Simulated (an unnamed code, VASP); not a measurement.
**NbC: VASP beside the unnamed code**

```
Nb C
1.0
     0.00000    2.23455    2.23455
     2.23455    0.00000    2.23455
     2.23455    2.23455    0.00000
Nb C
1 1
Direct
  0.00000 0.00000 0.00000
  0.50000 0.50000 0.50000
```

Alike in both runs: functional LDA; k mesh 10 × 10 × 10; occupations fermi-dirac, width 0.05 eV; no spin polarisation.

|  | VASP | unnamed code |
| --- | --- | --- |
| version | VASP 6.6.1 | unnamed code |
| potentials or method | VASP PAW LDA potentials, release 64 (Nb_sv, C), cutoff 600 eV | all-electron LAPW, scalar-relativistic |
| task | single point | band structure |

|  | VASP | unnamed code | unnamed code less VASP |
| --- | --- | --- | --- |
| gap on the k mesh at the Fermi level (eV) | none | none | - |
| pressure (GPa) | -9.1 | -9.0 | +0.09 |

LDA's correlation is that of Perdew and Zunger in VASP and of Perdew and Wang (1992) in the unnamed code. A gap of «none» marks a metal or a gap that the smearing closes. The unnamed code ran all-electron here, and VASP with PAW potentials.

Cost of the runs:

|  | VASP | unnamed code |
| --- | --- | --- |
| wall time | not given | 12 s |
| run on | 1 core | 1 thread |
| processor | Intel Xeon 6975P-C (Granite Rapids) | Arm Neoverse V1 |
| launch command | `mpirun -np 1 vasp_std > vasp.out` | `dft run input.yaml --threads 1 --pin off --max-ram 3072MiB --backend cpu --events-out ev --progress --plain --runs-dir out` |

Each run was timed once on a shared host, so it is rough. A time includes anything else that the run computed. The unnamed code was a development build. These times show the scale of the cost.
